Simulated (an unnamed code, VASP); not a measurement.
# GaP4: VASP beside the unnamed code

The input INCAR:

```
PREC = Accurate
ENCUT = 520
EDIFF = 1E-7
ISMEAR = 0
SIGMA = 0.1
LREAL = False
LASPH = True
NELM = 60
ALGO = Normal
ISIF = 2
LWAVE = False
LCHARG = False
GGA = PE
NBANDS = 24
```

File KPOINTS:

```
Automatic mesh
0
Gamma
  4 4 4
```

File POSCAR:

```
GaP4
1.0
    0.0000000000      3.9103238500      3.9103238500
    3.9103238500      0.0000000000      3.9103238500
    3.9103238500      3.9103238500      0.0000000000
Ga P
1 4
Direct
    0.5000000000      0.5000000000      0.5000000000
    0.3416852300      0.3416852300      0.3416852300
    0.3416852300      0.3416852300      0.9749443000
    0.3416852300      0.9749443000      0.3416852300
    0.9749443000      0.3416852300      0.3416852300
```

Input for the unnamed code:

```yaml
crystal:
  lattice:
    - [0.0, 3.91032385, 3.91032385]
    - [3.91032385, 0.0, 3.91032385]
    - [3.91032385, 3.91032385, 0.0]
  atoms:
    - { symbol: Ga, position: [0.5, 0.5, 0.5] }
    - { symbol: P, position: [0.34168523, 0.34168523, 0.34168523] }
    - { symbol: P, position: [0.34168523, 0.34168523, 0.9749443] }
    - { symbol: P, position: [0.34168523, 0.9749443, 0.34168523] }
    - { symbol: P, position: [0.9749443, 0.34168523, 0.34168523] }
basis:
  ecutwfc: 420
kpoints:
  mp_grid: { grid: [4, 4, 4] }
hamiltonian:
  xc: pbe
scf:
  occupations: { method: gaussian, width: 0.1 }
  lower_state_search: "off"
output:
  forces: true
  stress: true
  eigenvalues: true
```

Alike in both runs: task single point; functional PBE; k mesh 4 × 4 × 4; occupations gaussian, width 0.1 eV; no spin polarisation.

|  | VASP | unnamed code |
| --- | --- | --- |
| version | VASP 6.6.1 | unnamed code |
| potentials or method | VASP PAW PBE potentials, release 64 (Ga_d, P) | scalar-relativistic, plane waves, PAW |
| plane-wave cutoff (eV) | 520 | 420 |
| valence electrons in the cell | 33 | 33 |

```tsv
	VASP	unnamed code	unnamed code less VASP
gap on the k mesh at the Fermi level (eV)	none	none	-
rms of the force components (eV/Å)	2.694	2.796	+0.1023
```

Atom by atom the forces differ by 0.102 eV/Å (rms over components). A gap of «none» marks a metal or a gap that the smearing closes.

Time and hardware:

|  | VASP | unnamed code |
| --- | --- | --- |
| wall time | not given | 0.88 s |
| run on | 1 core | 1 thread |
| processor | Intel Xeon 6975P-C (Granite Rapids) | AMD EPYC 9R45 (Zen 5) |
| launch command | `mpirun -np 1 vasp_std > vasp.out` | `dft run input.yaml --threads 1 --pin off --max-ram 2560MiB --backend cpu --events-out ev --progress --plain --runs-dir out` |

Each run was timed once on a shared host, so it is rough. A run may also have computed things that aren't shown. The unnamed code was a development build. These times show the scale of the cost.
